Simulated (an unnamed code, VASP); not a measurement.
One calculation of Te, two programs

The input INCAR:

```
SYSTEM = Te
PREC     = Accurate       ! precision mode
ENCUT    = 520            ! plane-wave cutoff, eV
EDIFF    = 1E-7           ! SCF threshold, eV
ISMEAR   = -1             ! smearing method
SIGMA    = 0.1            ! smearing width, eV
LREAL    = .FALSE.        ! projectors in reciprocal space
LASPH    = .TRUE.         ! aspherical terms in the spheres
NELM     = 60             ! most SCF steps
ALGO     = Normal         ! electronic algorithm
ISIF     = 2              ! what is computed and relaxed
LWAVE    = .FALSE.        ! write WAVECAR
LCHARG   = .FALSE.        ! write CHGCAR
GGA      = PE             ! functional
NBANDS   = 13             ! bands
```

Contents of KPOINTS:

```
Automatic mesh
0
G
  10 10 10
  0 0 0
```

File POSCAR:

```
Te
1.0
    0.0000000000      3.2788292006      3.2788292006
    3.2788292006      0.0000000000      3.2788292006
    3.2788292006      3.2788292006      0.0000000000
Te
2
Direct
   -0.1250000000     -0.1250000000     -0.1250000000
    0.1250000000      0.1250000000      0.1250000000
```

Input for the unnamed code:

```yaml
crystal:
  lattice:
    - [0.0, 3.2788292006, 3.2788292006]
    - [3.2788292006, 0.0, 3.2788292006]
    - [3.2788292006, 3.2788292006, 0.0]
  atoms:
    - { symbol: Te, position: [-0.125, -0.125, -0.125] }
    - { symbol: Te, position: [0.125, 0.125, 0.125] }
kpoints:
  mp_grid: { grid: [10, 10, 10] }
  band_path:
    path:
      - [0.0, 0.0, 0.0]
      - [0.5, 0.0, 0.5]
      - [0.625, 0.25, 0.625]
      - [0.375, 0.375, 0.75]
      - [0.0, 0.0, 0.0]
      - [0.5, 0.5, 0.5]
      - [0.5, 0.25, 0.75]
      - [0.5, 0.0, 0.5]
    npoints: 8
scf:
  occupations: { method: fermi_dirac, width: 0.1 }
hamiltonian:
  xc: pbe
  pseudopotentials: { kind: all_electron, lapw: { basis_error: 0.001 } }
output:
  forces: true
  stress: true
  eigenvalues: true
  populations: true
  dos: { projected: true, de: 0.2, e_range: [-14, 8] }
```

Change from the starting cell: volume scaled by 0.76, LAPW.

Alike in both runs: task single point; functional PBE; k mesh 10 × 10 × 10; occupations fermi-dirac, width 0.1 eV; no spin polarisation.

```csv
,VASP,unnamed code
version,VASP 6.6.1,unnamed code
potentials or method,"VASP PAW PBE potentials, release 64 (Te), cutoff 520 eV","all-electron LAPW, scalar-relativistic"
```

|  | VASP | unnamed code | unnamed code less VASP |
| --- | --- | --- | --- |
| pressure (GPa) | 13.1 | 13.1 | -0.03 |

The unnamed code ran all-electron here, and VASP with PAW potentials.

Neither program's run includes spin-orbit coupling.

Time and hardware:

|  | unnamed code | VASP |
| --- | --- | --- |
| wall time | 11 s | not given |
| run on | 1 thread | 1 core |
| processor | Intel Xeon 6975P-C (Granite Rapids) | Intel Xeon Platinum 8259CL (Skylake/Cascade Lake) |
| launch command | `dft run input.yaml --threads 1 --pin off --max-ram 2048MiB --backend cpu --events-out ev --progress --plain --runs-dir out` | `mpirun -np 1 vasp_std > vasp.out` |

Each run was timed once on a host shared with other jobs, which can slow it. A run may also have computed things that aren't shown. The unnamed code was a development build. These times show the scale of the cost.
